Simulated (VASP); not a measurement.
PbS:

```
Pb S
1.0
     2.12075   -6.10880    0.00000
     2.12075    6.10880    0.00000
     0.00000    0.00000    4.36325
Pb S
2 2
Direct
  0.13056 0.86944 0.25000
  0.86944 0.13056 0.75000
  0.35480 0.64520 0.25000
  0.64520 0.35480 0.75000
```

Base run:

* Program: VASP 6.6.1
* Functional: RPBE
* Potentials or basis: VASP PAW PBE potentials, release 64 (Pb_d, S)
* Cutoff: 520 eV
* k mesh: 7 × 7 × 6
* Occupations: fermi-dirac, width 0.05 eV
* Spin: no spin polarisation

Its results: band gap on the k mesh 1.43 eV (least direct gap 1.51 eV); pressure -0.1 GPa; largest force 0.242 eV/Å.

Problem. The run is repeated on the same cell with these changes: functional from RPBE to BLYP; dispersion from none to D3(BJ). What comes out?

Solution. Band gap on the k mesh 1.35 eV (least direct gap 1.46 eV); pressure -2.4 GPa; largest force 0.075 eV/Å.

Several settings changed at once.

Caveats: the PAW data sets were made with another functional, which shifts forces and pressure a little; spin-orbit coupling is left out, which moves the levels of the heavy elements.

A k mesh can miss the band edges.

Wall-clock times with 4 atoms in the input: RPBE single point, 87 s; BLYP+D3(BJ) single point, 95 s. They ran on one MPI rank of Intel Xeon 6975P-C (Granite Rapids). Launch command: `mpirun -np 1 vasp_std > vasp.out`. This isn't a like-for-like benchmark. The hosts were shared with other jobs, which can slow a run.
